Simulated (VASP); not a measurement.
Set up this calculation in VASP 6.6.1, as the native input.

| Quantity | Value |
| --- | --- |
| Task | single point |
| Functional | PBE |
| Potentials or basis | VASP PAW PBE potentials, release 64 (H, Mo_sv) |
| Cutoff | 520 eV |
| k mesh | 6 × 6 × 4 |
| Occupations | gaussian, width 0.1 eV |
| Spin | no spin polarisation |
| Dipole correction | no |
| Further INCAR settings | ALGO = Normal; EDIFF = 1e-07; NBANDS = 19 |

The structure of MoH6 lies in POSCAR:

```
MoH6
1.0
    3.4511509861      0.0000000000      0.0000000000
    0.0000000000      3.4511509861      0.0000000000
    0.0000000000      0.0000000000      4.5383011037
H Mo
6 1
Direct
    0.5000000000      0.0000000000      0.0000000000
    0.5000000000      0.0000000000      0.5000000000
    0.0000000000      0.5000000000      0.0000000000
    0.0000000000      0.5000000000      0.5000000000
    0.0000000000      0.0000000000      0.3881956140
    0.0000000000      0.0000000000      0.6118043860
    0.0000000000      0.0000000000      0.0000000000
```

This cell differs from its parent crystal: atoms taken out.

These files were run (other wordings do the same):

INCAR

```
SYSTEM = MoH6
ALGO = Normal ; EDIFF = 1E-7
ENCUT = 520 ; GGA = PE
ISIF = 2 ; ISMEAR = 0
LASPH = .TRUE. ; LCHARG = .FALSE.
LREAL = .FALSE. ; LWAVE = .FALSE.
NBANDS = 19 ; NELM = 60
PREC = Accurate ; SIGMA = 0.1
```

KPOINTS

```
k-points
0
G
  6 6 4
  0 0 0
```

Potentials or basis: VASP PAW PBE potentials, release 64 (H, Mo_sv).

Command:

```bash
$ cat potpaw_PBE.64/H/POTCAR potpaw_PBE.64/Mo_sv/POTCAR > POTCAR
$ mpirun -np 1 vasp_std > vasp.out
```

Results of the run:

The pressure is -0.1 GPa, the largest force is 0.006 eV/Å and the band gap on the k mesh is zero (bands 10 and 11 overlap by 2.61 eV).

Caveat: the cell differs from its parent crystal (atoms taken out).

Wall time 23 s on 1 thread of Intel(R) Xeon(R) Platinum 8488C (Sapphire Rapids), on a shared host, peak memory 0.18 GiB.
